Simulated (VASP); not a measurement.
Here is a VASP 6.6.1 calculation.

INCAR

```
SYSTEM = MoSeS
PREC     = Accurate       ! precision mode
ENCUT    = 400            ! plane-wave cutoff, eV
EDIFF    = 1E-6           ! SCF threshold, eV
ISMEAR   = 0              ! smearing method
SIGMA    = 0.04           ! smearing width, eV
LREAL    = .FALSE.        ! projectors in reciprocal space
LASPH    = .TRUE.         ! aspherical terms in the spheres
NELM     = 120            ! most SCF steps
ALGO     = Normal         ! electronic algorithm
ISIF     = 2              ! what is computed and relaxed
LWAVE    = .FALSE.        ! write WAVECAR
LCHARG   = .FALSE.        ! write CHGCAR
LDIPOL   = .TRUE.       
IDIPOL   = 3            
DIPOL    = 0.5 0.5 0.632
GGA      = PS             ! functional
NBANDS   = 20             ! bands
GGA_COMPAT= .FALSE.      
NELMDL   = -8
```

The input KPOINTS:

```
regular mesh
0
G
  12 12 1
  0 0 0
```

POSCAR

```
MoSeS
1.0
    3.2029125127      0.0000000000      0.0000000000
   -1.6014562563      2.7738036021      0.0000000000
    0.0000000000      0.0000000000     25.3886081250
S Mo Se
1 1 1
Direct
    0.6666666667      0.3333333333      0.5686423529
    0.0000000000      1.0000000000      0.6304084737
    0.6666666667      0.3333333333      0.6973640396
```

Potentials or basis: VASP PAW PBE potentials, release 64 (S, Mo_sv, Se).

Run with:

```bash
$ cat potpaw_PBE.64/S/POTCAR potpaw_PBE.64/Mo_sv/POTCAR potpaw_PBE.64/Se/POTCAR > POTCAR
$ mpirun -np 1 vasp_std > vasp.out
```

Question: Estimate the band gap on the k mesh.

Answer: 1.68 eV (least direct gap 1.74 eV).

Question: Predict the largest force.

Answer: 0.699 eV/Å.

Forces in eV/Å, atoms in the order of the input:
```
S    0.000  0.000  0.699
Mo   0.000  0.000 -0.638
Se   0.000  0.000 -0.062
```

Caveat: the PAW data sets were made with another functional, which shifts forces and pressure a little.

Time and hardware: the PBEsol single point behind this (3 atoms in its input) took 73 s of wall time on one MPI rank of Intel Xeon 8481C. The host was shared with other jobs.
